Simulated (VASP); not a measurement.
# Pt (Fm-3m) in VASP: notebook

Runs on Pt. Level: r2SCAN. Tasks: relaxation of cell and atoms, single point.

All numbers are computed with VASP 6.6.1; they aren't measurements. Logs are shortened: lines on timing, memory, paths and dates and some standing lists are left out, and cuts for length are marked.

### Step 1. The cell of the first run

It takes space group Fm-3m (No. 225, cubic). Conventional cell: a = 3.922 Å, b = 3.922 Å, c = 3.922 Å, α = 90.00°, β = 90.00°, γ = 90.00°. Within 3.7 Å of Pt (site symmetry m-3m) lie 12 Pt at 2.77 Å.

### Step 2. Relaxation of cell and atoms, r2SCAN

POSCAR

```
Pt
1.0
    1.9609000000      1.9609000000      0.0000000000
   -1.9609000000      1.9609000000      0.0000000000
    0.0000000000      1.9609000000      1.9609000000
Pt
1
Direct
    0.0000000000      0.0000000000      0.0000000000
```

INCAR.step1

```
SYSTEM = Pt
ALGO = Normal
EDIFF = 1E-5
EDIFFG = -0.005
ENCUT = 550
GGA = PE
GGA_COMPAT = .FALSE.
IBRION = 2
ISIF = 3
ISMEAR = -1
LASPH = .TRUE.
LCHARG = .FALSE.
LREAL = .FALSE.
LWAVE = .TRUE.
NELM = 120
NELMIN = 4
NSW = 100
PREC = Accurate
SIGMA = 0.08
```

INCAR.step2

```
SYSTEM = Pt
ALGO = Normal
EDIFF = 1E-7
EDIFFG = -0.002
ENCUT = 550
GGA_COMPAT = .FALSE.
IBRION = 2
ISIF = 3
ISMEAR = -1
ISTART = 1
LASPH = .TRUE.
LCHARG = .FALSE.
LMIXTAU = .TRUE.
LREAL = .FALSE.
LWAVE = .FALSE.
METAGGA = R2SCAN
NELM = 120
NELMIN = 4
NSW = 100
PREC = Accurate
SIGMA = 0.08
```

KPOINTS

```
k-points
0
G
  14 14 14
  0 0 0
```

Potentials or basis: VASP PAW PBE potentials, release 64 (Pt).

On the command line:

```console
$ cat potpaw_PBE.64/Pt/POTCAR > POTCAR
$ cp INCAR.step1 INCAR
$ mpirun -np 1 vasp_std > vasp.out
$ cp INCAR.step2 INCAR
$ mpirun -np 1 vasp_std > vasp.out
```

OUTCAR:

```text
SYSTEM = Pt
   EDIFF = 1E-7
   EDIFFG = -0.002
   ENCUT = 550
   IBRION = 2
   ISIF = 3
   ISMEAR = -1
   ISTART = 1
   LASPH = .TRUE.
   LREAL = .FALSE.
   METAGGA = R2SCAN
   NELM = 120
   NELMIN = 4
   NSW = 100
   PREC = Accurate

 ion  position               nearest neighbor table
   1  0.000  0.000  0.000-

  LATTYP: Found a face centered cubic cell.
 ALAT       =     3.9218000000

  Lattice vectors:

 A1 = (   0.0000000000,   1.9609000000,   1.9609000000)
 A2 = (   1.9609000000,   0.0000000000,   1.9609000000)
 A3 = (   1.9609000000,   1.9609000000,   0.0000000000)

Analysis of symmetry for initial positions (statically):
=====================================================================
 Subroutine PRICEL returns:
 Original cell was already a primitive cell.

 Routine SETGRP: Setting up the symmetry group for a
 face centered cubic supercell.

 Subroutine GETGRP returns: Found 48 space group operations
 (whereof 48 operations were pure point group operations)
 out of a pool of 48 trial point group operations.

The static configuration has the point symmetry O_h .

Analysis of symmetry for dynamics (positions and initial velocities):
=====================================================================
 Subroutine PRICEL returns:
 Original cell was already a primitive cell.

 Routine SETGRP: Setting up the symmetry group for a
 face centered cubic supercell.

 Subroutine GETGRP returns: Found 48 space group operations
 (whereof 48 operations were pure point group operations)
 out of a pool of 48 trial point group operations.

The dynamic configuration has the point symmetry O_h .

 Subroutine INISYM returns: Found 48 space group operations
 (whereof 48 operations are pure point group operations),
 and found     1 'primitive' translations

----------------------------------------------------------------------------------------

                                     Primitive cell

  volume of cell :      15.0798

  direct lattice vectors                    reciprocal lattice vectors
     1.960900000  1.960900000  0.000000000     0.254984956  0.254984956 -0.254984956
    -1.960900000  1.960900000  0.000000000    -0.254984956  0.254984956 -0.254984956
     0.000000000  1.960900000  1.960900000     0.000000000  0.000000000  0.509969912

  length of vectors
     2.773131374  2.773131374  2.773131374     0.441646899  0.441646899  0.509969912

  position of ions in fractional coordinates (direct lattice)
     0.000000000  0.000000000  0.000000000

  ion indices of the primitive-cell ions
   primitive index   ion index
                 1           1

----------------------------------------------------------------------------------------

 KPOINTS: k-points

Automatic generation of k-mesh.
 Grid dimensions read from file:
 generate k-points for:   14   14   14

 Generating k-lattice:

  Cartesian coordinates                     Fractional coordinates (reciprocal lattice)
     0.018213211  0.018213211 -0.018213211     0.071428571  0.000000000  0.000000000
    -0.018213211  0.018213211 -0.018213211     0.000000000  0.071428571  0.000000000
     0.000000000  0.000000000  0.036426422     0.000000000  0.000000000  0.071428571

  Length of vectors
     0.031546207  0.031546207  0.036426422

  Shift w.r.t. Gamma in fractional coordinates (k-lattice)
     0.000000000  0.000000000  0.000000000

 Subroutine IBZKPT returns following result:
 ===========================================

 Found    104 irreducible k-points:

 Following reciprocal coordinates:
            Coordinates               Weight
  0.000000  0.000000  0.000000      1.000000
  0.071429  0.000000  0.000000      8.000000
  0.142857  0.000000  0.000000      8.000000
  0.214286  0.000000  0.000000      8.000000
  0.285714  0.000000  0.000000      8.000000
  0.357143  0.000000  0.000000      8.000000
[... 16 lines left out ...]
  0.214286  0.142857  0.000000     24.000000
  0.285714  0.142857  0.000000     24.000000
 [... further k-points ...]
   k-points           NKPTS =    104   k-points in BZ     NKDIM =    104   number of bands    NBANDS=      9
   number of dos      NEDOS =    301   number of ions     NIONS =      1
   total plane-waves  NPLWV =  13824
   dimension x,y,z NGX =    24 NGY =   24 NGZ =   24
   dimension x,y,z NGXF=    48 NGYF=   48 NGZF=   48
   ions per type =               1
   NGX,Y,Z   is equivalent  to a cutoff of  14.39, 14.39, 14.39 a.u.
   NGXF,Y,Z  is equivalent  to a cutoff of  28.78, 28.78, 28.78 a.u.
 SYSTEM =  Pt
   PREC   = accura    normal or accurate (medium, high low for compatibility)
   ISTART =      1    job   : 0-new  1-cont  2-samecut
   ICHARG =      0    charge: 1-file 2-atom 10-const
   ISPIN  =      1    spin polarized calculation?
   LNONCOLLINEAR =      F non collinear calculations
   LSORBIT =      F    spin-orbit coupling
   LASPH  =      T    aspherical Exc in radial PAW
   ENCUT  =  550.0 eV  40.42 Ry    6.36 a.u.   5.30  5.30  5.30*2*pi/ulx,y,z
   NELM   =    120;   NELMIN=  4; NELMDL=  0     # of ELM steps
   EDIFF  = 0.1E-06   stopping-criterion for ELM
   LREAL  =      F    real-space projection
   EDIFFG = -.2E-02   stopping-criterion for IOM
   NSW    =    100    number of steps for IOM
   IBRION =      2    ionic relax: 0-MD 1-quasi-New 2-CG
   NFREE  =      1    steps in history (QN), initial steepest desc. (CG)
   ISIF   =      3    stress and relaxation
   ISYM   =      2    0-nonsym 1-usesym 2-fastsym
   POTIM  = 0.5000    time-step for ionic-motion
   TEBEG  =    0.0;   TEEND  =   0.0 temperature during run
   PSTRESS=    0.0 pullay stress
   NELECT =      10.0000    total number of electrons
   NUPDOWN=      -1.0000    fix difference up-down
   EMIN   =  10.00;   EMAX   =-10.00  energy-range for DOS
   EFERMI =   0.00;   METHOD = LEGACY
   ISMEAR =    -1;   SIGMA  =   0.08  broadening in eV -4-tet -1-fermi 0-gaus
   EFERMI_NEDOS =   21; number of points for ismear=-14 and -15
   IALGO  =     38    algorithm
   IMIX   =      4    mixing-type and parameters
     AMIX     =   0.40;   BMIX     =  1.00
     AMIX_MAG =   1.60;   BMIX_MAG =  1.00
  volume/ion in A,a.u.               =      15.08       101.76
  Fermi-wavevector in a.u.,A,eV,Ry     =   1.427609  2.697791 27.729605  2.038068
  Thomas-Fermi vector in A             =   2.547760
   LORBIT       =      0    0 simple, 1 ext, 2 COOP (PROOUT), +10 PAW based schemes
   METAGGA = R2SCAN    functional components
   LHFCALC =     F    Hartree Fock is set to
   AEXX    =    0.0000 exact exchange contribution
   IVDW    =     0    specifies the selected vdW correction
   LEPSILON=     F    determine dielectric tensor
   LRPA    =     F    only Hartree local field effects (RPA)
 conjugate gradient relaxation of ions
 non-spin polarized calculation
  energy-cutoff  :      550.00
  volume of cell :       15.08
 maximum number of plane-waves:       459
 NGX is ok and might be reduce to    24

--------------------------------------- Ionic step        1  -------------------------------------------

 number of electron      10.0000000 magnetization

 Free energy of the ion-electron system (eV)
  ---------------------------------------------------
  ext. energy  EPLUGINS =         0.00000000
  ---------------------------------------------------
  free energy    TOTEN  =       -51.52152573 eV

  energy without entropy =      -51.48887309  energy(sigma->0) =      -51.50519941

------------------------ aborting loop because EDIFF is reached ----------------------------------------

  FORCE on cell =-STRESS in cart. coord.  units (eV):
  Direction    XX          YY          ZZ          XY          YZ          ZX
  --------------------------------------------------------------------------------------
  -------------------------------------------------------------------------------------
  Total        0.4517394      0.4517394      0.4517394      0.0000000     -0.0000000      0.0000000
  in kB       47.9956866     47.9956866     47.9956866      0.0000000     -0.0000000      0.0000000
  external PRESSURE =      47.9956866 kB  Pullay stress =       0.0000000 kB
[... 20 lines left out ...]
  energy  without entropy=      -51.4888730914  energy(sigma->0) =      -51.50519941

--------------------------------------- Ionic step        2  -------------------------------------------

 number of electron      10.0000000 magnetization

 E-fermi :   9.8037     XC(G=0): -14.1795

 val. band max:        9.7931762265   @ k =   0.5000   0.3571   0.1429
 cond. band min:       9.8278153309   @ k =   0.5000   0.0000   0.0000
 fundamental gap:      0.0346391044
 Fermi energy:         9.8037488325

 k-point     1 :       0.0000    0.0000    0.0000
  band No.  band energies     occupation
      1       0.0561      2.00000
      2       6.2917      2.00000
      3       6.2917      2.00000
      4       6.2917      2.00000
      5       8.2299      2.00000
      6       8.2299      2.00000
      7      25.4569      0.00000
      8      30.2467      0.00000
      9      30.2467      0.00000
[... 339 lines left out ...]
  FREE ENERGIE OF THE ION-ELECTRON SYSTEM (eV)
  ---------------------------------------------------
  free  energy   TOTEN  =       -51.5252478699 eV

  energy  without entropy=      -51.4916873091  energy(sigma->0) =      -51.50846759

[... ionic steps 4 to 11 ...]

--------------------------------------- Ionic step       12  -------------------------------------------

 number of electron      10.0000001 magnetization

------------------------ aborting loop because EDIFF is reached ----------------------------------------

  FORCE on cell =-STRESS in cart. coord.  units (eV):
  Direction    XX          YY          ZZ          XY          YZ          ZX
  --------------------------------------------------------------------------------------
  -------------------------------------------------------------------------------------
  Total        0.0024131      0.0024131      0.0024131      0.0000000      0.0000000      0.0000000
  in kB        0.2521359      0.2521359      0.2521359      0.0000000      0.0000000      0.0000000
  external PRESSURE =       0.2521359 kB  Pullay stress =       0.0000000 kB
[... 55 lines left out ...]
  energy  without entropy=      -51.4917062277  energy(sigma->0) =      -51.50847780

--------------------------------------- Ionic step       14  -------------------------------------------

 number of electron      10.0000001 magnetization

 Free energy of the ion-electron system (eV)
  ---------------------------------------------------
  ext. energy  EPLUGINS =         0.00000000
  ---------------------------------------------------
  free energy    TOTEN  =       -51.52524938 eV

  energy without entropy =      -51.49170558  energy(sigma->0) =      -51.50847748

 E-fermi :  10.6867     XC(G=0): -14.5175

 val. band max:       10.6756248691   @ k =   0.5000   0.3571   0.1429
 cond. band min:      10.7198900308   @ k =   0.5000   0.0000   0.0000
 fundamental gap:      0.0442651617
 Fermi energy:        10.6866521589

 k-point     1 :       0.0000    0.0000    0.0000
  band No.  band energies     occupation
      1       0.3947      2.00000
      2       6.8858      2.00000
      3       6.8858      2.00000
      4       6.8858      2.00000
      5       8.9905      2.00000
      6       8.9905      2.00000
      7      26.2255      0.00000
      8      31.2994      0.00000
      9      31.2994      0.00000
[... 304 lines left out ...]
  FREE ENERGIE OF THE ION-ELECTRON SYSTEM (eV)
  ---------------------------------------------------
  free  energy   TOTEN  =       -51.5252493798 eV

  energy  without entropy=      -51.4917055784  energy(sigma->0) =      -51.50847748

 reached required accuracy - stopping structural energy minimisation
```

Run time: 5.6 min. Hardware: 1 thread of Intel Xeon 8481C, shared host; peak memory 0.17 GiB.

Results:

```
Free energy                           : -51.5252 eV
Relaxed volume                        : 15.33 Å³/atom
Relaxed cell                          : a = 2.789 Å, b = 2.789 Å, c = 2.789 Å, α = 60.00°, β = 60.00°, γ = 90.00°
Space group after relaxing (to 0.1 Å) : Fm-3m (No. 225)
Energy gained by relaxing             : 3.7 meV/atom
Ionic steps                           : 14
Pressure after relaxing               : 0.0 GPa
Band gap on the k mesh                : zero (bands 5 and 6 overlap by 2.32 eV)
```

The path:
```tsv
step	energy change (eV)	largest force (eV/Å)	pressure (GPa)	volume (Å³)
1	0.0000	0.0000	4.80	15.08
2	0.0246	0.0000	-11.41	16.09
3	-0.0037	0.0000	-0.06	15.34
4	-0.0037	0.0000	0.03	15.33
5	-0.0037	0.0000	0.03	15.33
6	-0.0037	0.0000	0.03	15.33
7	-0.0037	0.0000	0.03	15.33
8	-0.0037	0.0000	0.03	15.33
9	-0.0037	0.0000	0.03	15.33
10	-0.0037	0.0000	0.03	15.33
11	-0.0037	0.0000	0.03	15.33
12	-0.0037	0.0000	0.03	15.33
13	-0.0037	0.0000	0.02	15.33
14	-0.0037	0.0000	0.02	15.33
```

Final structure:
```yaml
crystal:
  lattice:
    - [1.97186, 1.97186, 0.00000]
    - [-1.97186, 1.97186, 0.00000]
    - [0.00000, 1.97186, 1.97186]
  atoms:
    - { symbol: Pt, position: [0.00000, 0.00000, 0.00000] }
```

Caveat: the PAW data sets were made with another functional, which shifts forces and pressure a little; spin-orbit coupling is left out, which moves the levels of the heavy elements.

[end of part 1 of 2]

The gap in the log of VASP goes by the Fermi energy; the results here count the filled bands.